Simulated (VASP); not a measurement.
Ca:

```
Ca
1.0
    -2.19176    2.19176    2.19176
     2.19176   -2.19176    2.19176
     2.19176    2.19176   -2.19176
Ca
1
Cartesian
  0.0000 0.0000 0.0000
```

This isn't the form of Ca at room conditions, which is fcc.

| Item | Value |
| --- | --- |
| Program | VASP 6.6.1 |
| Task | relaxation of cell and atoms |
| Functional | r2SCAN |
| Potentials or basis | VASP PAW PBE potentials, release 64 (Ca_sv) |
| Cutoff | 600 eV |
| k mesh | 8 × 8 × 8 |
| Occupations | fermi-dirac, width 0.02 eV |
| Spin | no spin polarisation |

At the start: pressure 0.6 GPa; volume 42.12 Å³/atom.

Problem. How do energy, volume and symmetry change on relaxing?

Solution. Over 3 steps the energy falls by 2.8 meV/atom and the volume is 43.53 Å³/atom (+3.4 %); space group Im-3m (No. 229, to 0.1 Å) before and after.

The path:
| step | energy change (eV) | largest force (eV/Å) | pressure (GPa) | volume (Å³) |
| --- | --- | --- | --- | --- |
| 1 | 0.0000 | 0.0000 | 0.62 | 42.12 |
| 2 | -0.0025 | 0.0000 | 0.18 | 43.12 |
| 3 | -0.0028 | 0.0000 | 0.01 | 43.53 |

Final structure:
```
Ca
1.0
    -2.21605    2.21605    2.21605
     2.21605   -2.21605    2.21605
     2.21605    2.21605   -2.21605
Ca
1
Direct
  0.00000 0.00000 0.00000
```

Caveat: the PAW data sets were made with another functional, which shifts forces and pressure a little.

Cost: the r2SCAN cell relaxation behind this took 91 s of wall time on one MPI rank of Intel Xeon Platinum 8488C (Sapphire Rapids). Command: `mpirun -np 1 vasp_std > vasp.out`. The host was shared with other jobs, which can slow a run.
